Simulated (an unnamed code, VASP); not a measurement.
AlN in VASP and in the unnamed code

```xyz
8
Lattice="-3.1110 0.0000 0.0000 -1.5555 -2.6942 0.0000 -0.9333 0.0000 9.9560" Properties=species:S:1:pos:R:3 pbc="T T T"
Al   -1.5555   -0.8981    8.9977
Al   -1.5555   -0.8981    4.0197
Al   -3.1110   -1.7961    1.5307
Al   -3.1110   -1.7961    6.5087
N    -1.5555   -0.8981    0.9583
N    -1.5555   -0.8981    5.9363
N    -3.1110   -1.7961    3.4473
N    -3.1110   -1.7961    8.4253
```

Alike in both runs: task single point; functional r2SCAN; k mesh 8 × 8 × 3; occupations gaussian, width 0.05 eV; no spin polarisation.

|  | VASP | unnamed code |
| --- | --- | --- |
| version | VASP 6.6.1 | unnamed code |
| potentials or method | VASP PAW PBE potentials, release 64 (Al, N) | scalar-relativistic, plane waves, PAW |
| plane-wave cutoff (eV) | 520 | 500 |
| valence electrons in the cell | 32 | 32 |

|  | VASP | unnamed code | unnamed code less VASP |
| --- | --- | --- | --- |
| gap on the k mesh at the Fermi level (eV) | 4.07 | 4.04 | -0.033 |
| least direct gap on the mesh (eV) | 4.07 | 4.04 | -0.033 |
| pressure (GPa) | -1.8 | -1.4 | +0.39 |
| traceless stress, the component that is largest in VASP (GPa) | 7.14 | 7.10 | -0.043 |
| rms of the force components (eV/Å) | 0.511 | 0.509 | -0.0018 |

VASP's potentials were made for PBE, not for r2SCAN. Atom by atom the forces differ by 0.004 eV/Å (rms over components).

Run times:

- unnamed code: 40 s of wall time on 2 threads of an Intel Xeon at 2.5 GHz (Skylake/Cascade Lake), started by `dft run input.yaml --threads 2 --pin off --max-ram 5120MiB --backend cpu --events-out ev --progress --plain --runs-dir out`.

Each run was timed once on a shared host, so it is rough. A run may also have computed things that aren't shown. The unnamed code was a development build.
